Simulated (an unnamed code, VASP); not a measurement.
Two plane-wave programs on La2O3

POSCAR

```
La2O3
1.0
    3.9307778800      0.0000000000      0.0000000000
   -1.9653889400      3.4041535000      0.0000000000
    0.0000000000      0.0000000000      6.1119535200
La O
2 3
Direct
    0.6666666667      0.3333333333      0.7537643200
    0.3333333333      0.6666666667      0.2462356800
    0.6666666667      0.3333333333      0.3541093500
    0.3333333333      0.6666666667      0.6458906500
    0.0000000000      0.0000000000      0.0000000000
```

The input INCAR.step1:

```
  PREC = Accurate
  ENCUT = 600
  ISMEAR = 0
  SIGMA = 0.01
  LREAL = False
  LASPH = True
  NELM = 60
  GGA = PE
  ALGO = Normal
  EDIFF = 1E-4
  LWAVE = True
  LCHARG = False
```

INCAR.step2

```
  PREC = Accurate
  ENCUT = 600
  EDIFF = 1E-6
  ISMEAR = 0
  SIGMA = 0.01
  LREAL = False
  LASPH = True
  NELM = 60
  ALGO = Normal
  ISIF = 3
  LWAVE = False
  LCHARG = False
  METAGGA = R2SCAN
  LMIXTAU = True
  IBRION = 2
  NSW = 80
  EDIFFG = -0.01
  ISTART = 1
```

The input KPOINTS:

```
regular mesh
0
Gamma
  6 6 4
```

Input for the unnamed code:

```yaml
crystal:
  lattice:
    - [3.93077788, 0.0, 0.0]
    - [-1.96538894, 3.4041535, 0.0]
    - [0.0, 0.0, 6.11195352]
  atoms:
    - { symbol: La, position: [0.6666666666666666, 0.3333333333333333, 0.75376432] }
    - { symbol: La, position: [0.3333333333333333, 0.6666666666666666, 0.24623568] }
    - { symbol: O, position: [0.6666666666666666, 0.3333333333333333, 0.35410934999999993] }
    - { symbol: O, position: [0.3333333333333333, 0.6666666666666666, 0.64589065] }
    - { symbol: O, position: [0.0, 0.0, 0.0] }
kpoints:
  mp_grid:
    grid: [6, 6, 4]
hamiltonian:
  xc: r2scan
  dispersion: none
scf:
  occupations:
    method: fixed
relax:
  cell: {}
```

Alike in both runs: task relaxation of cell and atoms; functional r2SCAN; k mesh 6 × 6 × 4; no spin polarisation.

```csv
,VASP,unnamed code
version,VASP 6.6.1,unnamed code
potentials or method,"VASP PAW PBE potentials, release 64 (La, O), cutoff 600 eV","plane waves, PAW"
occupations,"gaussian, width 0.01 eV",fixed
valence electrons in the cell,40,40
```

The unnamed code gave:

* relaxed volume (Å³/atom): 16.43
* relaxed length of the cell vector where the two differ most in proportion (Å): 3.936

Task: Estimate VASP's values.

Result: Relaxed volume (Å³/atom): 16.36; relaxed length of the cell vector where the two differ most in proportion (Å): 3.930.

VASP's potentials were made for PBE, not for r2SCAN.

Spin-orbit coupling is off throughout.
